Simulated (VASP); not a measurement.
## B2O: single point with PBEsol

Crystal: B2O.

```xyz
24
Lattice="2.5718 4.4544 0.0000 2.5718 -4.4544 0.0000 0.0000 0.0000 -10.3957" Properties=species:S:1:pos:R:3 pbc="T T T"
B     1.2638    2.1410   -5.8906
B     2.4206   -0.1525   -5.9196
B     0.0298   -0.2287   -5.9920
B     1.2647   -2.3023   -5.9113
B    -0.1466   -0.0983   -4.2701
B     1.0179   -2.3812   -4.1718
B     1.0795    2.0234   -4.1535
B     2.4229   -0.2122   -4.1592
B     2.5917   -1.8301  -10.8531
B     1.5684   -0.1536  -11.6145
B     4.0118    1.0393  -10.8142
B     3.5436    2.2967   -9.9796
B     1.6938   -0.7257    0.8362
B     3.2000   -3.7434   -0.5874
B     2.9535    0.6210    0.6546
B     3.1671   -0.4808   -1.1780
O     2.5245   -1.7367   -6.5732
O     1.1276    0.5572   -6.5698
O     3.6714    0.5730   -6.3187
O     2.5255    2.8214   -6.4614
O     1.1229   -0.9632   -3.6032
O     2.4545   -3.1490   -3.7133
O     2.3176    1.2682   -3.6043
O     3.8557   -0.8864   -3.7003
```

This cell differs from its parent crystal: dynamics (nvt langevin) at 1200 K, volume x 1.06, from the last frame before.

| Property | Result |
| --- | --- |
| Program | VASP 6.6.1 |
| Task | single point |
| Functional | PBEsol |
| Potentials or basis | VASP PAW PBE potentials, release 64 (B, O) |
| Cutoff | 520 eV |
| k mesh | 6 × 6 × 2, shifted |
| Occupations | fermi-dirac, width 0.1034 eV |
| Spin | no spin polarisation |

```yaml
Pressure: -13.4 GPa
Largest_force: 6.265 eV/Å
Band_gap_on_the_k_mesh: 0.18 eV (least direct gap 0.24 eV)
```

Forces on the atoms (eV/Å):
```
B   -1.672 -1.165 -1.262
B    0.703  0.177 -0.405
B   -1.915  1.769  1.547
B   -1.078 -2.371  0.126
B    1.287 -1.438  0.176
B    1.405  0.749 -0.122
B    1.997  0.568 -1.506
B   -0.872 -0.037 -0.186
B   -1.870 -2.420  0.833
B    4.137 -2.763 -1.707
B    3.419 -1.753 -3.020
B    0.432  1.669  1.097
B    1.727  1.861 -1.727
B   -4.899  3.284  2.113
B   -3.389 -1.694  0.807
B    0.563  1.715  2.232
O   -0.356  1.297  1.627
O    1.974  0.018  0.674
O    0.718  0.280 -1.435
O   -0.439 -0.430 -0.865
O    0.624  0.188  0.142
O   -1.455  0.132  0.889
O    1.917  0.229 -0.647
O   -2.958  0.136  0.621
```

Stress tensor (GPa, compression positive):
```
-19.69  -9.28  -1.23
 -9.28 -21.84   1.56
 -1.23   1.56   1.19
```

Levels at points of the mesh, in eV from the valence-band top:
| k point | band 45 | band 46 | band 47 | band 48 | band 49 | band 50 | band 51 | band 52 |
| --- | --- | --- | --- | --- | --- | --- | --- | --- |
| (0.08, 0.08, 0.25) | -2.10 | -1.89 | -1.35 | -0.60 | 1.07 | 1.99 | 2.22 | 2.32 |

It took 34 min on 2 MPI ranks on Intel(R) Xeon(R) Platinum 8488C (Sapphire Rapids), with other jobs on the host, peak memory 1 GiB a rank.

Caveat: the stress differs along the axes, from -22 to 1 GPa; the atoms stand as in a frame of molecular dynamics; the PAW data sets were made with another functional, which shifts forces and pressure a little; a shifted mesh leaves out Γ, where band edges can lie. A k mesh can miss the band edges.
